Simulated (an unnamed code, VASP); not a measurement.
**K2CBr6 in VASP and in the unnamed code**

```
CELL_PARAMETERS angstrom
0.00000 5.03071 5.03071
5.03071 0.00000 5.03071
5.03071 5.03071 0.00000
ATOMIC_POSITIONS crystal
C 0.00000 0.00000 0.00000
K 0.25000 0.25000 0.25000
K 0.75000 0.75000 0.75000
Br 0.76000 0.24000 0.24000
Br 0.24000 0.76000 0.24000
Br 0.24000 0.76000 0.76000
Br 0.76000 0.24000 0.76000
Br 0.24000 0.24000 0.76000
Br 0.76000 0.76000 0.24000
```

Alike in both runs: task single point; functional PBE; k mesh 4 × 4 × 4; no spin polarisation.

```csv
,VASP,unnamed code
version,VASP 6.6.1,unnamed code
potentials or method,"VASP PAW PBE potentials, release 64 (C, K_sv, Br)",PAW plane waves
plane-wave cutoff (eV),600,420
occupations,"fermi-dirac, width 0.1 eV",fermi-dirac
valence electrons in the cell,64,64
```

VASP gave:

- gap on the k mesh at the Fermi level (eV): none
- pressure (GPa): -0.4
- rms of the force components (eV/Å): 0.173

Task: Estimate the unnamed code's values.

Result: gap on the k mesh at the Fermi level (eV): none; pressure (GPa): -0.4; rms of the force components (eV/Å): 0.174.

Atom by atom the forces differ by 0.001 eV/Å (rms over components). A gap of «none» marks a metal or a gap that the smearing closes.

Run times:

- unnamed code: 9.9 s of wall time on 1 thread of an Arm Neoverse V1, started by `dft run input.yaml --threads 1 --pin off --max-ram 2560MiB --backend cpu --events-out ev --progress --plain --runs-dir out`.

Each time is that of a single run on a shared host, so it is rough. A time includes anything else that the run computed. The unnamed code was a development build.
